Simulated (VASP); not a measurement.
# Si in VASP: a series of runs

Si is run at these levels: PBE+D3(BJ); tasks: single point.

Program: VASP 6.6.1. These are calculated values, not measurements. Logs are shortened: lines on timing, memory, paths and dates and some standing lists are left out, and cuts for length are marked.

### Step 1. The cell of the first run

The cell holds a slab with vacuum, 2 atoms: a = 3.916 Å, b = 3.916 Å, c = 28.000 Å, α = 90.00°, β = 90.00°, γ = 120.00°.

### Step 2. Single point, PBE+D3(BJ)

Input file INCAR:

```
ALGO     = Normal         # electronic algorithm
DIPOL    = 0.5 0.5 0.500
EDIFF    = 1E-6           # SCF threshold, eV
ENCUT    = 400            # plane-wave cutoff, eV
GGA      = PE             # functional
GGA_COMPAT= False        
IDIPOL   = 3            
ISIF     = 2              # what is computed and relaxed
ISMEAR   = 0              # smearing method
IVDW     = 12             # dispersion correction
LASPH    = True           # aspherical terms in the spheres
LCHARG   = False          # write CHGCAR
LDIPOL   = True         
LREAL    = False          # projectors in reciprocal space
LWAVE    = False          # write WAVECAR
NBANDS   = 11             # bands
NELM     = 120            # most SCF steps
NELMDL   = -8           
PREC     = Accurate       # precision mode
SIGMA    = 0.1            # smearing width, eV
```

Input file KPOINTS:

```
k-points
0
Gamma
  15 15 1
```

Input file POSCAR:

```
Si
1.0
    3.9160000000      0.0000000000      0.0000000000
   -1.9580000000      3.3913554812      0.0000000000
    0.0000000000      0.0000000000     28.0000000000
Si
2
Direct
    0.3333333333      0.6666666667      0.5153035714
    0.6666666667      0.3333333333      0.4846964286
```

Potentials or basis: VASP PAW PBE potentials, release 64 (Si).

Launch:

```sh
> cat potpaw_PBE.64/Si/POTCAR > POTCAR
> mpirun -np 1 vasp_std > vasp.out
```

OUTCAR:

```text
EDIFF = 1E-6
   ENCUT = 400
   GGA = PE
   ISIF = 2
   ISMEAR = 0
   IVDW = 12
   LASPH = True
   LREAL = False
   NELM = 120
   NELMDL = -8
   PREC = Accurate
 IVDW          = 12

 ion  position               nearest neighbor table
   1  0.333  0.667  0.515-   2 2.42   2 2.42   2 2.42
   2  0.667  0.333  0.485-   1 2.42   1 2.42   1 2.42

  LATTYP: Found a hexagonal cell.
 ALAT       =     3.9160000000
 C/A-ratio  =     7.1501532176

  Lattice vectors:

 A1 = (   3.9160000000,   0.0000000000,   0.0000000000)
 A2 = (  -1.9580000000,   3.3913554812,   0.0000000000)
 A3 = (   0.0000000000,   0.0000000000,  28.0000000000)

Analysis of symmetry for initial positions (statically):
=====================================================================
 Subroutine PRICEL returns:
 Original cell was already a primitive cell.

 Routine SETGRP: Setting up the symmetry group for a
 hexagonal supercell.

 Subroutine GETGRP returns: Found 12 space group operations
 (whereof 12 operations were pure point group operations)
 out of a pool of 24 trial point group operations.

The static configuration has the point symmetry D_3d.

Analysis of symmetry for dynamics (positions and initial velocities):
=====================================================================
 Subroutine PRICEL returns:
 Original cell was already a primitive cell.

 Routine SETGRP: Setting up the symmetry group for a
 hexagonal supercell.

 Subroutine GETGRP returns: Found 12 space group operations
 (whereof 12 operations were pure point group operations)
 out of a pool of 24 trial point group operations.

The dynamic configuration has the point symmetry D_3d.

 Subroutine INISYM returns: Found 12 space group operations
 (whereof 12 operations are pure point group operations),
 and found     1 'primitive' translations

----------------------------------------------------------------------------------------

                                     Primitive cell

  volume of cell :     371.8553

  direct lattice vectors                    reciprocal lattice vectors
     3.916000000  0.000000000  0.000000000     0.255362615  0.147433674  0.000000000
    -1.958000000  3.391355481  0.000000000     0.000000000  0.294867349  0.000000000
     0.000000000  0.000000000 28.000000000     0.000000000  0.000000000  0.035714286

  length of vectors
     3.916000000  3.916000000 28.000000000     0.294867349  0.294867349  0.035714286

  position of ions in fractional coordinates (direct lattice)
     0.333333333  0.666666667  0.515303571
     0.666666667  0.333333333  0.484696429

  ion indices of the primitive-cell ions
   primitive index   ion index
                 1           1
                 2           2

----------------------------------------------------------------------------------------

 KPOINTS: k-points

Automatic generation of k-mesh.
 Grid dimensions read from file:
 generate k-points for:   15   15    1

 Generating k-lattice:

  Cartesian coordinates                     Fractional coordinates (reciprocal lattice)
     0.017024174  0.009828912  0.000000000     0.066666667  0.000000000  0.000000000
     0.000000000  0.019657823  0.000000000     0.000000000  0.066666667  0.000000000
     0.000000000  0.000000000  0.035714286     0.000000000  0.000000000  1.000000000

  Length of vectors
     0.019657823  0.019657823  0.035714286

  Shift w.r.t. Gamma in fractional coordinates (k-lattice)
     0.000000000  0.000000000  0.000000000

 Subroutine IBZKPT returns following result:
 ===========================================

 Found     27 irreducible k-points:

 Following reciprocal coordinates:
            Coordinates               Weight
  0.000000  0.000000  0.000000      1.000000
  0.066667  0.000000  0.000000      6.000000
  0.133333  0.000000  0.000000      6.000000
  0.200000  0.000000  0.000000      6.000000
  0.266667  0.000000  0.000000      6.000000
  0.333333  0.000000  0.000000      6.000000
[... 16 lines left out ...]
  0.333333  0.200000  0.000000     12.000000
  0.400000  0.200000  0.000000      6.000000
 [... further k-points ...]
   k-points           NKPTS =     27   k-points in BZ     NKDIM =     27   number of bands    NBANDS=     11
   number of dos      NEDOS =    301   number of ions     NIONS =      2
   total plane-waves  NPLWV = 150528
   dimension x,y,z NGX =    28 NGY =   28 NGZ =  192
   dimension x,y,z NGXF=    56 NGYF=   56 NGZF=  384
   ions per type =               2
   NGX,Y,Z   is equivalent  to a cutoff of  11.89, 11.89, 11.40 a.u.
   NGXF,Y,Z  is equivalent  to a cutoff of  23.77, 23.77, 22.80 a.u.
 SYSTEM =  unknown system
   PREC   = accura    normal or accurate (medium, high low for compatibility)
   ISTART =      0    job   : 0-new  1-cont  2-samecut
   ICHARG =      2    charge: 1-file 2-atom 10-const
   ISPIN  =      1    spin polarized calculation?
   LNONCOLLINEAR =      F non collinear calculations
   LSORBIT =      F    spin-orbit coupling
   LASPH  =      T    aspherical Exc in radial PAW
   ENCUT  =  400.0 eV  29.40 Ry    5.42 a.u.   6.39  6.39 45.66*2*pi/ulx,y,z
   NELM   =    120;   NELMIN=  2; NELMDL= -8     # of ELM steps
   EDIFF  = 0.1E-05   stopping-criterion for ELM
   LREAL  =      F    real-space projection
   EDIFFG = 0.1E-04   stopping-criterion for IOM
   NSW    =      0    number of steps for IOM
   IBRION =     -1    ionic relax: 0-MD 1-quasi-New 2-CG
   NFREE  =      0    steps in history (QN), initial steepest desc. (CG)
   ISIF   =      2    stress and relaxation
   ISYM   =      2    0-nonsym 1-usesym 2-fastsym
   POTIM  = 0.5000    time-step for ionic-motion
   TEBEG  =    0.0;   TEEND  =   0.0 temperature during run
   PSTRESS=    0.0 pullay stress
   NELECT =       8.0000    total number of electrons
   NUPDOWN=      -1.0000    fix difference up-down
   EMIN   =  10.00;   EMAX   =-10.00  energy-range for DOS
   EFERMI =   0.00;   METHOD = LEGACY
   ISMEAR =     0;   SIGMA  =   0.10  broadening in eV -4-tet -1-fermi 0-gaus
   EFERMI_NEDOS =   21; number of points for ismear=-14 and -15
   IALGO  =     38    algorithm
   IMIX   =      4    mixing-type and parameters
     AMIX     =   0.40;   BMIX     =  1.00
     AMIX_MAG =   1.60;   BMIX_MAG =  1.00
  volume/ion in A,a.u.               =     185.93      1254.70
  Fermi-wavevector in a.u.,A,eV,Ry     =   0.455317  0.860424  2.820667  0.207313
  Thomas-Fermi vector in A             =   1.438834
   LORBIT       =      0    0 simple, 1 ext, 2 COOP (PROOUT), +10 PAW based schemes
   GGA     = PE    functional components
   LHFCALC =     F    Hartree Fock is set to
   AEXX    =    0.0000 exact exchange contribution
   IVDW    =    12    specifies the selected vdW correction
   LEPSILON=     F    determine dielectric tensor
   LRPA    =     F    only Hartree local field effects (RPA)
 non-spin polarized calculation
 Gauss-broadening in eV      SIGMA  =   0.10
  energy-cutoff  :      400.00
  volume of cell :      371.86
 maximum number of plane-waves:      6802
 NGX is ok and might be reduce to    28

 dipolmoment           0.000000      0.000000     -0.000000 electrons x Angstroem

 number of electron       8.0000001 magnetization

 dipolmoment           0.000000      0.000000      0.000000 electrons x Angstroem

 Free energy of the ion-electron system (eV)
  ---------------------------------------------------
  ext. energy  EPLUGINS =         0.00000000
  ---------------------------------------------------
  free energy    TOTEN  =        -9.26417877 eV

  energy without entropy =       -9.26282503  energy(sigma->0) =       -9.26350190

 E-fermi :  -3.5265     XC(G=0):  -1.5913

 val. band max:       -3.5420574054   @ k =   0.3333   0.3333   0.0000
 cond. band min:      -3.1804027739   @ k =   0.3333   0.2667   0.0000
 fundamental gap:      0.3616546316
 Fermi energy:        -3.5264990759

 k-point     1 :       0.0000    0.0000    0.0000
  band No.  band energies     occupation
      1     -13.5301      2.00000
      2      -6.7628      2.00000
      3      -3.5995      1.69824
      4      -3.5995      1.69824
      5      -1.7289      0.00000
      6      -1.0600      0.00000
      7       0.2025      0.00000
      8       0.2025      0.00000
      9       0.8425      0.00000
     10       1.0641      0.00000
     11       1.4288      0.00000

 k-point     2 :       0.0667    0.0000    0.0000
  band No.  band energies     occupation
      1     -13.4800      2.00000
      2      -6.7423      2.00000
      3      -4.0340      2.00000
      4      -3.6976      1.98448
      5      -1.7059      0.00000
      6      -0.7038      0.00000
      7       0.1904      0.00000
      8       0.3806      0.00000
      9       0.8997      0.00000
     10       1.1189      0.00000
     11       1.4456      0.00000

 k-point     3 :       0.1333    0.0000    0.0000
  band No.  band energies     occupation
      1     -13.3305      2.00000
      2      -6.7180      2.00000
      3      -4.8471      2.00000
      4      -3.9402      2.00000
      5      -1.6538      0.00000
      6      -0.5739      0.00000
      7       0.6922      0.00000
      8       0.8518      0.00000
      9       1.0710      0.00000
     10       1.2816      0.00000
     11       1.5757      0.00000

 k-point     4 :       0.2000    0.0000    0.0000
  band No.  band energies     occupation
      1     -13.0839      2.00000
      2      -6.8907      2.00000
      3      -5.4678      2.00000
      4      -4.2348      2.00000
      5      -1.6425      0.00000
      6      -0.8425      0.00000
      7       1.2085      0.00000
      8       1.3477      0.00000
      9       1.4772      0.00000
     10       1.6486      0.00000
     11       1.9625      0.00000

 k-point     5 :       0.2667    0.0000    0.0000
  band No.  band energies     occupation
      1     -12.7455      2.00000
      2      -7.5173      2.00000
      3      -5.5353      2.00000
      4      -4.5151      2.00000
      5      -1.8113      0.00000
      6      -1.0550      0.00000
      7       1.0745      0.00000
      8       1.7469      0.00000
      9       2.0469      0.00000
     10       2.0703      0.00000
     11       2.4603      0.00000
[... 211 lines left out ...]
 k-point    21 :       0.2000    0.2000    0.0000
  band No.  band energies     occupation
      1     -12.2266      2.00000
      2      -8.2939      2.00000
      3      -5.6757      2.00000
      4      -5.1124      2.00000
      5      -2.0451      0.00000
      6       0.6384      0.00000
      7       0.9189      0.00000
      8       1.7119      0.00000
      9       1.7686      0.00000
     10       2.4518      0.00000
     11       2.6867      0.00000

 k-point    22 :       0.2667    0.2000    0.0000
  band No.  band energies     occupation
      1     -11.7812      2.00000
      2      -8.9442      2.00000
      3      -6.0737      2.00000
      4      -4.7362      2.00000
      5      -2.4290      0.00000
      6       0.6949      0.00000
      7       1.1074      0.00000
      8       1.5674      0.00000
      9       2.4907      0.00000
     10       3.0006      0.00000
     11       3.2592      0.00000

 k-point    23 :       0.3333    0.2000    0.0000
  band No.  band energies     occupation
      1     -11.3126      2.00000
      2      -9.5545      2.00000
      3      -6.3119      2.00000
      4      -4.3295      2.00000
      5      -2.8609      0.00000
      6       0.6477      0.00000
      7       0.8909      0.00000
      8       1.9867      0.00000
      9       3.4622      0.00000
     10       3.6064      0.00000
     11       3.6955      0.00000

 k-point    24 :       0.4000    0.2000    0.0000
  band No.  band energies     occupation
      1     -11.0408      2.00000
      2      -9.8769      2.00000
      3      -6.3905      2.00000
      4      -4.0955      2.00000
      5      -3.1077      0.00000
      6       0.6398      0.00000
      7       0.7846      0.00000
      8       2.3645      0.00000
      9       3.0102      0.00000
     10       4.3982      0.00000
     11       4.5101      0.00000

 [... further k-points ...]

------------------------ aborting loop because EDIFF is reached ----------------------------------------

 vacuum level on the upper side and lower side of the slab       (xc-potential included)        -0.009        -0.009

 Edisp (eV)   -0.36709

 E8    (eV) :    -0.1631

  FORCE on cell =-STRESS in cart. coord.  units (eV):
  Direction    XX          YY          ZZ          XY          YZ          ZX
  --------------------------------------------------------------------------------------
  -------------------------------------------------------------------------------------
  Total      -2.39914    -2.39914    -1.37119     0.00000    -0.00000     0.00000
  in kB     -10.33692   -10.33692    -5.90790     0.00000    -0.00000     0.00000
  external pressure =       -8.86 kB  Pullay stress =        0.00 kB

 VOLUME and BASIS-vectors are now :
 -----------------------------------------------------------------------------
  energy-cutoff  :      400.00
  volume of cell :      371.86
      direct lattice vectors                 reciprocal lattice vectors
     3.916000000  0.000000000  0.000000000     0.255362615  0.147433674  0.000000000
    -1.958000000  3.391355481  0.000000000     0.000000000  0.294867349  0.000000000
     0.000000000  0.000000000 28.000000000     0.000000000  0.000000000  0.035714286

 POSITION                                       TOTAL-FORCE (eV/Angst)
 -----------------------------------------------------------------------------------
     -0.00000      2.26090     14.42850        -0.000000     -0.000000     -1.594820
      1.95800      1.13045     13.57150         0.000000      0.000000      1.594820
 -----------------------------------------------------------------------------------
    total drift:                               -0.000000     -0.000000      0.000000

  FREE ENERGIE OF THE ION-ELECTRON SYSTEM (eV)
  ---------------------------------------------------
  free  energy   TOTEN  =        -9.6312702922 eV

  energy  without entropy=       -9.6299165544  energy(sigma->0) =       -9.63059342

 vacuum level on the upper side and lower side of the slab         1.103         1.103
```

Wall time 2.6 min (1 thread of Intel Xeon 8481C, shared host); peak memory 0.41 GiB.

What came out:

```
Free energy                : -9.6313 eV
Largest force              : 1.595 eV/Å
Band gap on the k mesh     : zero (filled and empty bands touch)
Dispersion energy per atom : -0.184 eV
```

Forces in eV/Å, atoms in the order of the input:
```
Si   0.000  0.000 -1.595
Si   0.000  0.000  1.595
```

### Step 3. Single point, PBE+D3(BJ)

Input file INCAR:

```
SYSTEM = Si
  PREC = Accurate
  ENCUT = 400
  EDIFF = 1E-6
  ISMEAR = 0
  SIGMA = 0.1
  LREAL = .FALSE.
  LASPH = .TRUE.
  NELM = 120
  ALGO = Normal
  ISIF = 2
  LWAVE = .FALSE.
  LCHARG = .TRUE.
  LDIPOL = .TRUE.
  IDIPOL = 3
  DIPOL = 0.5 0.5 0.500
  GGA = PE
  IVDW = 12
  LELF = .TRUE.
  LVHAR = .TRUE.
  LVACPOTAV = .TRUE.
  NBANDS = 11
  GGA_COMPAT = .FALSE.
  NELMDL = -8
```

Input file KPOINTS:

```
regular mesh
0
G
  15 15 1
  0 0 0
```

Input file POSCAR:

```
Si
1.0
    3.9160000000      0.0000000000      0.0000000000
   -1.9580000000      3.3913554812      0.0000000000
    0.0000000000      0.0000000000     28.0000000000
Si
2
Direct
    0.3333333333      0.6666666667      0.5101964286
    0.6666666667      0.3333333333      0.4898035714
```

Potentials or basis: VASP PAW PBE potentials, release 64 (Si).

Launch:

```sh
> cat potpaw_PBE.64/Si/POTCAR > POTCAR
> mpirun -np 1 vasp_std > vasp.out
```

It took 3.1 min on 1 thread of Intel Xeon 8481C, shared host; peak memory 0.41 GiB.

It converged, with:

```yaml
Free_energy: -9.8984 eV
Largest_force: 0.371 eV/Å
Band_gap_on_the_k_mesh: zero (filled and empty bands touch)
Dispersion_energy_per_atom: -0.184 eV
```

Forces on the atoms (eV/Å):
```
Si   0.000  0.000 -0.371
Si   0.000  0.000  0.371
```

Levels at points of the mesh, in eV from the Fermi level:
```tsv
k point	band 1	band 2	band 3	band 4	band 5	band 6	band 7	band 8
(0.00, 0.00, 0.00)	-10.70	-3.10	-0.99	-0.99	1.75	2.38	3.13	3.13
```

### Step 4. Single point, PBE+D3(BJ)

This run uses another cell than the first one.

Input file INCAR:

```
ALGO = Normal
DIPOL = 0.5 0.5 0.500
EDIFF = 1E-6
ENCUT = 400
GGA = PE
GGA_COMPAT = False
IDIPOL = 3
ISIF = 2
ISMEAR = 0
IVDW = 12
LASPH = True
LCHARG = False
LDIPOL = True
LREAL = False
LWAVE = False
NBANDS = 11
NELM = 120
NELMDL = -8
PREC = Accurate
SIGMA = 0.1
```

Input file KPOINTS:

```
k-points
0
Gamma
  15 15 1
```

Input file POSCAR:

```
Si
1.0
    3.6070000000      0.0000000000      0.0000000000
   -1.8035000000      3.1237536315      0.0000000000
    0.0000000000      0.0000000000     28.0000000000
Si
2
Direct
    0.3333333333      0.6666666667      0.5153035714
    0.6666666667      0.3333333333      0.4846964286
```

Launch:

```sh
> cat potpaw_PBE.64/Si/POTCAR > POTCAR
> mpirun -np 1 vasp_std > vasp.out
```

Wall time 2.2 min (1 thread of Intel Xeon 8481C, shared host); peak memory 0.32 GiB.

The run converged. Its results:

| Property | Result |
| --- | --- |
| Free energy | -9.6123 eV |
| Largest force | 0.693 eV/Å |
| Band gap on the k mesh | zero (bands 4 and 5 overlap by 0.44 eV) |
| Dispersion energy per atom | -0.214 eV |

Forces in eV/Å, atoms in the order of the input:
```
Si   0.000  0.000 -0.693
Si   0.000  0.000  0.693
```

Levels at points of the mesh, in eV from the Fermi level:
| k point | band 2 | band 3 | band 4 | band 5 | band 6 | band 7 |
| --- | --- | --- | --- | --- | --- | --- |
| (0.00, 0.00, 0.00) | -4.07 | 0.11 | 0.11 | 1.14 | 3.82 | 4.02 |

### Step 5. Single point, PBE+D3(BJ)

This run uses another cell than the first one.

Input file INCAR:

```
  PREC = Accurate
  ENCUT = 400
  EDIFF = 1E-6
  ISMEAR = 0
  SIGMA = 0.1
  LREAL = F
  LASPH = T
  NELM = 120
  ALGO = Normal
  ISIF = 2
  LWAVE = F
  LCHARG = F
  LDIPOL = T
  IDIPOL = 3
  DIPOL = 0.5 0.5 0.500
  GGA = PE
  IVDW = 12
  NBANDS = 11
  GGA_COMPAT = F
  NELMDL = -8
```

Input file KPOINTS:

```
Automatic mesh
0
Gamma
  15 15 1
```

Input file POSCAR:

```
Si
1.0
    3.8540000000      0.0000000000      0.0000000000
   -1.9270000000      3.3376619062      0.0000000000
    0.0000000000      0.0000000000     28.0000000000
Si
2
Direct
    0.3333333333      0.6666666667      0.5025535714
    0.6666666667      0.3333333333      0.4974464286
```

Launch:

```sh
> cat potpaw_PBE.64/Si/POTCAR > POTCAR
> mpirun -np 1 vasp_std > vasp.out
```

Run time: 1.9 min. Hardware: 1 thread of Intel Xeon 8481C, shared host; peak memory 0.41 GiB.

The run converged. Its results:

- Free energy: -9.9044 eV
- Largest force: 0.132 eV/Å
- Band gap on the k mesh: zero (filled and empty bands touch)
- Dispersion energy per atom: -0.190 eV

Forces on the atoms (eV/Å):
```
Si   0.000  0.000  0.132
Si   0.000  0.000 -0.132
```

Levels at points of the mesh, in eV from the Fermi level:
```
           k point  band 1  band 2  band 3  band 4  band 5  band 6  band 7  band 8  band 9
(0.00, 0.00, 0.00)  -11.48   -3.18   -1.73   -1.73    1.71    2.64    2.64    3.01    4.32
```

### Step 6. Overview

| cell | gap on the mesh (eV) | largest force (eV/Å) |
| --- | --- | --- |
| a = 3.916, b = 3.916, c = 28.000 Å, angles 90.0, 90.0, 120.0°, 2 atoms, atomic positions A | none | 1.59 |
| a = 3.916, b = 3.916, c = 28.000 Å, angles 90.0, 90.0, 120.0°, 2 atoms, atomic positions B | none | 0.37 |
| a = 3.607, b = 3.607, c = 28.000 Å, angles 90.0, 90.0, 120.0°, 2 atoms, atomic positions A | none | 0.69 |
| a = 3.854, b = 3.854, c = 28.000 Å, angles 90.0, 90.0, 120.0°, 2 atoms, atomic positions C | none | 0.13 |

Alike in all rows: task single point; level PBE+D3(BJ); potentials or basis VASP PAW PBE potentials, release 64 (Si); no spin polarisation; k mesh 15 × 15 × 1; cutoff (eV) 400; smearing gaussian 0.1 eV.

Absolute energies hang on the potentials; compare differences alone.

The gap in the log of VASP goes by the Fermi energy; the results here count the filled bands.